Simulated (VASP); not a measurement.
# Na16F (a cell with a defect) in VASP: single point with LDA

Aim: the single point of Na16F (a cell with a defect) with LDA.

Everything below comes from runs of VASP 6.6.1. Logs are shortened: lines on timing, memory, paths and dates and some standing lists are left out, and cuts for length are marked.

## (1) The cell of the first run

The cell holds a defect, 17 atoms: a = 8.460 Å, b = 8.460 Å, c = 8.460 Å, α = 90.00°, β = 90.00°, γ = 90.00°.

## (2) Single point, LDA

Contents of INCAR:

```
SYSTEM = Na16F
  PREC = Accurate
  ENCUT = 520
  EDIFF = 1E-6
  ISMEAR = -1
  SIGMA = 0.05
  LREAL = Auto
  LASPH = .TRUE.
  NELM = 60
  ALGO = Normal
  ISIF = 2
  LWAVE = .FALSE.
  LCHARG = .FALSE.
  GGA = CA
  NBANDS = 74
```

Contents of KPOINTS:

```
Automatic mesh
0
G
  2 2 2
  0 0 0
```

Contents of POSCAR:

```
Na16F
1.0
    8.4600000000      0.0000000000      0.0000000000
    0.0000000000      8.4600000000      0.0000000000
    0.0000000000      0.0000000000      8.4600000000
Na F
16 1
Direct
    0.0235783688     -0.0001009456     -0.0275362884
    0.4701990544     -0.0001060284     -0.0036023641
    0.0078345154      0.4998946809     -0.0117495272
    0.0192904255     -0.0000997636      0.5530247045
    0.2389319149      0.2576670213      0.2648990544
    0.4832182033      0.4998973995      0.0145810875
    0.5182768322     -0.0001016548      0.4832797872
    0.7626323877      0.2538983452      0.2379119385
   -0.0150313239      0.4998920804      0.5150495272
    0.2389295508      0.7421247045      0.2649018913
    0.2621200946      0.2446890071      0.7401731678
    0.5069087470      0.4998947991      0.4878029551
    0.7626346336      0.7458929078      0.2379145390
    0.7263676123      0.2603288416      0.7615765957
    0.2621165485      0.7551055556      0.7401710402
    0.7263710402      0.7394641844      0.7615732861
    0.1771962175     -0.0001023641      0.7649496454
```

Potentials or basis: VASP PAW LDA potentials, release 64 (Na_pv, F).

Command:

```sh
cat potpaw_LDA.64/Na_pv/POTCAR potpaw_LDA.64/F/POTCAR > POTCAR
mpirun -np 1 vasp_std > vasp.out
```

OUTCAR:

```text
SYSTEM = Na16F
   PREC = Accurate
   ENCUT = 520
   EDIFF = 1E-6
   ISMEAR = -1
   LREAL = Auto
   LASPH = .TRUE.
   NELM = 60
   ISIF = 2
   GGA = CA

 ion  position               nearest neighbor table
   1  0.024  1.000  0.972-  17 2.18
   2  0.470  1.000  0.996-
   3  0.008  0.500  0.988-
   4  0.019  1.000  0.553-  17 2.24
   5  0.239  0.258  0.265-
   6  0.483  0.500  0.015-
   7  0.518  1.000  0.483-
   8  0.763  0.254  0.238-
   9  0.985  0.500  0.515-
  10  0.239  0.742  0.265-
  11  0.262  0.245  0.740-  17 2.20
  12  0.507  0.500  0.488-
  13  0.763  0.746  0.238-
  14  0.726  0.260  0.762-
  15  0.262  0.755  0.740-  17 2.20
  16  0.726  0.739  0.762-
  17  0.177  1.000  0.765-   1 2.18  15 2.20  11 2.20   4 2.24

  LATTYP: Found a simple cubic cell.
 ALAT       =     8.4600000000

  Lattice vectors:

 A1 = (   8.4600000000,   0.0000000000,   0.0000000000)
 A2 = (   0.0000000000,   8.4600000000,   0.0000000000)
 A3 = (   0.0000000000,   0.0000000000,   8.4600000000)

Analysis of symmetry for initial positions (statically):
=====================================================================
 Subroutine PRICEL returns:
 Original cell was already a primitive cell.

 Routine SETGRP: Setting up the symmetry group for a
 simple cubic supercell.

 Subroutine GETGRP returns: Found  1 space group operations
 (whereof  1 operations were pure point group operations)
 out of a pool of 48 trial point group operations.

The static configuration has the point symmetry C_1 .

Analysis of symmetry for dynamics (positions and initial velocities):
=====================================================================
 Subroutine PRICEL returns:
 Original cell was already a primitive cell.

 Routine SETGRP: Setting up the symmetry group for a
 simple cubic supercell.

 Subroutine GETGRP returns: Found  1 space group operations
 (whereof  1 operations were pure point group operations)
 out of a pool of 48 trial point group operations.

The dynamic configuration has the point symmetry C_1 .

 Subroutine INISYM returns: Found  1 space group operations
 (whereof  1 operations are pure point group operations),
 and found     1 'primitive' translations

----------------------------------------------------------------------------------------

                                     Primitive cell

  volume of cell :     605.4957

  direct lattice vectors                    reciprocal lattice vectors
     8.460000000  0.000000000  0.000000000     0.118203310  0.000000000  0.000000000
     0.000000000  8.460000000  0.000000000     0.000000000  0.118203310  0.000000000
     0.000000000  0.000000000  8.460000000     0.000000000  0.000000000  0.118203310

  length of vectors
     8.460000000  8.460000000  8.460000000     0.118203310  0.118203310  0.118203310

  position of ions in fractional coordinates (direct lattice)
     0.023578369  0.999899054  0.972463712
     0.470199054  0.999893972  0.996397636
     0.007834515  0.499894681  0.988250473
     0.019290426  0.999900236  0.553024704
     0.238931915  0.257667021  0.264899054
     0.483218203  0.499897400  0.014581087
[... 9 lines left out ...]
     0.726371040  0.739464184  0.761573286
     0.177196217  0.999897636  0.764949645

  ion indices of the primitive-cell ions
   primitive index   ion index
                 1           1
                 2           2
                 3           3
                 4           4
                 5           5
                 6           6
[... 9 lines left out ...]
                16          16
                17          17

----------------------------------------------------------------------------------------

 KPOINTS: Automatic mesh

Automatic generation of k-mesh.
 Grid dimensions read from file:
 generate k-points for:    2    2    2

 Generating k-lattice:

  Cartesian coordinates                     Fractional coordinates (reciprocal lattice)
     0.059101655  0.000000000  0.000000000     0.500000000  0.000000000  0.000000000
     0.000000000  0.059101655  0.000000000     0.000000000  0.500000000  0.000000000
     0.000000000  0.000000000  0.059101655     0.000000000  0.000000000  0.500000000

  Length of vectors
     0.059101655  0.059101655  0.059101655

  Shift w.r.t. Gamma in fractional coordinates (k-lattice)
     0.000000000  0.000000000  0.000000000

 Subroutine IBZKPT returns following result:
 ===========================================

 Found      8 irreducible k-points:

 Following reciprocal coordinates:
            Coordinates               Weight
  0.000000  0.000000  0.000000      1.000000
  0.500000  0.000000  0.000000      1.000000
  0.000000  0.500000  0.000000      1.000000
  0.000000  0.000000  0.500000      1.000000
  0.500000  0.500000  0.000000      1.000000
  0.000000  0.500000  0.500000      1.000000
  0.500000  0.000000  0.500000      1.000000
  0.500000  0.500000  0.500000      1.000000
   k-points           NKPTS =      8   k-points in BZ     NKDIM =      8   number of bands    NBANDS=     74
   number of dos      NEDOS =    301   number of ions     NIONS =     17
   total plane-waves  NPLWV = 262144
   dimension x,y,z NGX =    64 NGY =   64 NGZ =   64
   dimension x,y,z NGXF=   128 NGYF=  128 NGZF=  128
   ions per type =              16   1
   NGX,Y,Z   is equivalent  to a cutoff of  12.58, 12.58, 12.58 a.u.
   NGXF,Y,Z  is equivalent  to a cutoff of  25.15, 25.15, 25.15 a.u.
 SYSTEM =  Na16F
   PREC   = accura    normal or accurate (medium, high low for compatibility)
   ISTART =      0    job   : 0-new  1-cont  2-samecut
   ICHARG =      2    charge: 1-file 2-atom 10-const
   ISPIN  =      1    spin polarized calculation?
   LNONCOLLINEAR =      F non collinear calculations
   LSORBIT =      F    spin-orbit coupling
   LASPH  =      T    aspherical Exc in radial PAW
   ENCUT  =  520.0 eV  38.22 Ry    6.18 a.u.  15.73 15.73 15.73*2*pi/ulx,y,z
   NELM   =     60;   NELMIN=  2; NELMDL= -5     # of ELM steps
   EDIFF  = 0.1E-05   stopping-criterion for ELM
   LREAL  =      T    real-space projection
   EDIFFG = 0.1E-04   stopping-criterion for IOM
   NSW    =      0    number of steps for IOM
   IBRION =     -1    ionic relax: 0-MD 1-quasi-New 2-CG
   NFREE  =      0    steps in history (QN), initial steepest desc. (CG)
   ISIF   =      2    stress and relaxation
   ISYM   =      2    0-nonsym 1-usesym 2-fastsym
   POTIM  = 0.5000    time-step for ionic-motion
   TEBEG  =    0.0;   TEEND  =   0.0 temperature during run
   PSTRESS=    0.0 pullay stress
   NELECT =     119.0000    total number of electrons
   NUPDOWN=      -1.0000    fix difference up-down
   EMIN   =  10.00;   EMAX   =-10.00  energy-range for DOS
   EFERMI =   0.00;   METHOD = LEGACY
   ISMEAR =    -1;   SIGMA  =   0.05  broadening in eV -4-tet -1-fermi 0-gaus
   EFERMI_NEDOS =   21; number of points for ismear=-14 and -15
   IALGO  =     38    algorithm
   IMIX   =      4    mixing-type and parameters
     AMIX     =   0.40;   BMIX     =  1.00
     AMIX_MAG =   1.60;   BMIX_MAG =  1.00
  volume/ion in A,a.u.               =      35.62       240.36
  Fermi-wavevector in a.u.,A,eV,Ry     =   0.951817  1.798673 12.326274  0.905956
  Thomas-Fermi vector in A             =   2.080322
   LORBIT       =      0    0 simple, 1 ext, 2 COOP (PROOUT), +10 PAW based schemes
   GGA     = CA    functional components
   LHFCALC =     F    Hartree Fock is set to
   AEXX    =    0.0000 exact exchange contribution
   IVDW    =     0    specifies the selected vdW correction
   LEPSILON=     F    determine dielectric tensor
   LRPA    =     F    only Hartree local field effects (RPA)
 non-spin polarized calculation
  energy-cutoff  :      520.00
  volume of cell :      605.50
 maximum number of plane-waves:     16384
 NGX is ok and might be reduce to    64

 number of electron     118.9999995 magnetization

 Free energy of the ion-electron system (eV)
  ---------------------------------------------------
  ext. energy  EPLUGINS =         0.00000000
  ---------------------------------------------------
  free energy    TOTEN  =       -29.85283841 eV

  energy without entropy =      -29.71540972  energy(sigma->0) =      -29.78412406

 E-fermi :   0.0832     XC(G=0):  -6.7421

 val. band max:        0.0635951302   @ k =   0.5000   0.0000   0.0000
 cond. band min:       0.0855755571   @ k =   0.5000   0.5000   0.0000
 fundamental gap:      0.0219804269
 Fermi energy:         0.0832205812

 k-point     1 :       0.0000    0.0000    0.0000
  band No.  band energies     occupation
      1     -24.9865      2.00000
      2     -24.9666      2.00000
      3     -24.9624      2.00000
      4     -24.9617      2.00000
      5     -24.9351      2.00000
      6     -24.9199      2.00000
[... 63 lines left out ...]
     70       1.5701      0.00000
     71       1.8954      0.00000

 k-point     2 :       0.5000    0.0000    0.0000
  band No.  band energies     occupation
      1     -24.9862      2.00000
      2     -24.9666      2.00000
      3     -24.9625      2.00000
      4     -24.9617      2.00000
      5     -24.9351      2.00000
      6     -24.9199      2.00000
[... 63 lines left out ...]
     70       2.0625      0.00000
     71       2.0995      0.00000

 k-point     3 :       0.0000    0.5000    0.0000
  band No.  band energies     occupation
      1     -24.9862      2.00000
      2     -24.9666      2.00000
      3     -24.9622      2.00000
      4     -24.9617      2.00000
      5     -24.9350      2.00000
      6     -24.9199      2.00000
[... 359 lines left out ...]
     70       2.4423      0.00000
     71       2.5143      0.00000

 k-point     8 :       0.5000    0.5000    0.5000
  band No.  band energies     occupation
      1     -24.9858      2.00000
      2     -24.9665      2.00000
      3     -24.9623      2.00000
      4     -24.9617      2.00000
      5     -24.9352      2.00000
      6     -24.9200      2.00000
[... 63 lines left out ...]
     70       2.4639      0.00000
     71       2.4743      0.00000
 [bands above 71 left out]

------------------------ aborting loop because EDIFF is reached ----------------------------------------

  FORCE on cell =-STRESS in cart. coord.  units (eV):
  Direction    XX          YY          ZZ          XY          YZ          ZX
  --------------------------------------------------------------------------------------
  -------------------------------------------------------------------------------------
  Total       -3.1741055     -3.6084215     -3.2228626     -0.0000872     -0.0000243     -0.2965107
  in kB       -8.3988699     -9.5480956     -8.5278841     -0.0002307     -0.0000643     -0.7845846
  external PRESSURE =      -8.8249499 kB  Pullay stress =       0.0000000 kB

 VOLUME and BASIS-vectors are now :
 -----------------------------------------------------------------------------
  energy-cutoff  :      520.00
  volume of cell :      605.50
      direct lattice vectors                 reciprocal lattice vectors
     8.460000000  0.000000000  0.000000000     0.118203310  0.000000000  0.000000000
     0.000000000  8.460000000  0.000000000     0.000000000  0.118203310  0.000000000
     0.000000000  0.000000000  8.460000000     0.000000000  0.000000000  0.118203310

 POSITION                                       TOTAL-FORCE (eV/Angst)
 -----------------------------------------------------------------------------------
      0.19947      8.45915      8.22704        -0.006677      0.000085      0.003809
      3.97788      8.45910      8.42952         0.063479     -0.000040      0.048780
      0.06628      4.22911      8.36060        -0.002657      0.000118      0.000158
      0.16320      8.45916      4.67859        -0.018411     -0.000089     -0.017951
      2.02136      2.17986      2.24105         0.001364     -0.005242     -0.009669
      4.08803      4.22913      0.12336         0.003106     -0.000007      0.002284
[... 9 lines left out ...]
      6.14510      6.25587      6.44291        -0.001838     -0.003775      0.002345
      1.49908      8.45913      6.47147        -0.047655      0.000117     -0.050488
 -----------------------------------------------------------------------------------
    total drift:                               -0.000945      0.000296      0.001194

  FREE ENERGIE OF THE ION-ELECTRON SYSTEM (eV)
  ---------------------------------------------------
  free  energy   TOTEN  =       -29.8528384075 eV

  energy  without entropy=      -29.7154097222  energy(sigma->0) =      -29.78412406
```

Run time: 7.6 min. Hardware: 1 thread of Intel Xeon 8481C, shared host; peak memory 0.54 GiB.

Results:

| Quantity | Value |
| --- | --- |
| Free energy | -29.8528 eV |
| Pressure | -0.9 GPa |
| Largest force | 0.080 eV/Å |
| Band gap on the k mesh | zero (an odd number of electrons rules out a gap without spin polarisation) |

Forces in eV/Å, atoms in the order of the input:
```
Na  -0.007  0.000  0.004
Na   0.063  0.000  0.049
Na  -0.003  0.000  0.000
Na  -0.018  0.000 -0.018
Na   0.001 -0.005 -0.010
Na   0.003  0.000  0.002
Na   0.004  0.000  0.004
Na   0.005  0.002  0.002
Na   0.004  0.000 -0.002
Na   0.001  0.005 -0.010
Na  -0.002 -0.011  0.012
Na  -0.004  0.000 -0.002
Na   0.005 -0.002  0.002
Na  -0.002  0.004  0.002
Na  -0.002  0.011  0.012
Na  -0.002 -0.004  0.002
F   -0.048  0.000 -0.050
```

Caveat: the k points lie up to 0.37 Å⁻¹ apart, too coarse for converged energies and pressures of a metal.

The gap in the log of VASP goes by the Fermi energy; the results here count the filled bands.